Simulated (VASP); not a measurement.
Set up this calculation in VASP 6.6.1, as the native input.

| Quantity | Value |
| --- | --- |
| Task | single point |
| Functional | PBE |
| Potentials or basis | VASP PAW PBE potentials, release 64 (La, O) |
| Cutoff | 520 eV |
| k mesh | 8 × 8 × 8 |
| Occupations | fermi-dirac, width 0.0612256 eV |
| Spin | no spin polarisation |
| Dipole correction | no |
| Further INCAR settings | ALGO = Normal; EDIFF = 1e-06; NBANDS = 22 |

The structure of LaO3 (ReO3 type) lies in POSCAR:

```
LaO3
1.0
    4.5503287170      0.0000000000      0.0000000000
    0.0000000000      4.5503287170      0.0000000000
    0.0000000000      0.0000000000      4.5503287170
La O
1 3
Direct
    0.0000000000      0.0000000000      0.0000000000
    0.5000000000      0.0000000000      0.0000000000
    0.0000000000      0.5000000000      0.0000000000
    0.0000000000      0.0000000000      0.5000000000
```

These files were run (other wordings do the same):

INCAR

```
SYSTEM = LaO3
  ALGO = Normal
  EDIFF = 1E-6
  ENCUT = 520
  GGA = PE
  ISIF = 2
  ISMEAR = -1
  LASPH = .TRUE.
  LCHARG = .FALSE.
  LREAL = .FALSE.
  LWAVE = .FALSE.
  NBANDS = 22
  NELM = 80
  PREC = Accurate
  SIGMA = 0.06122561905347299
```

KPOINTS

```
k-points
0
G
  8 8 8
  0 0 0
```

Potentials or basis: VASP PAW PBE potentials, release 64 (La, O).

The run is started by

```console
$ cat potpaw_PBE.64/La/POTCAR potpaw_PBE.64/O/POTCAR > POTCAR
$ mpirun -np 1 vasp_std > vasp.out
```

It gave:

- Pressure: -1.3 GPa

Caveat: an odd number of electrons without spin polarisation forces a metal; a magnetic or distorted state may lie lower.

Wall time 58 s on 1 thread of Intel(R) Xeon(R) Platinum 8259CL CPU @ 2.50GHz (Skylake/Cascade Lake), on a shared host, peak memory 0.25 GiB.
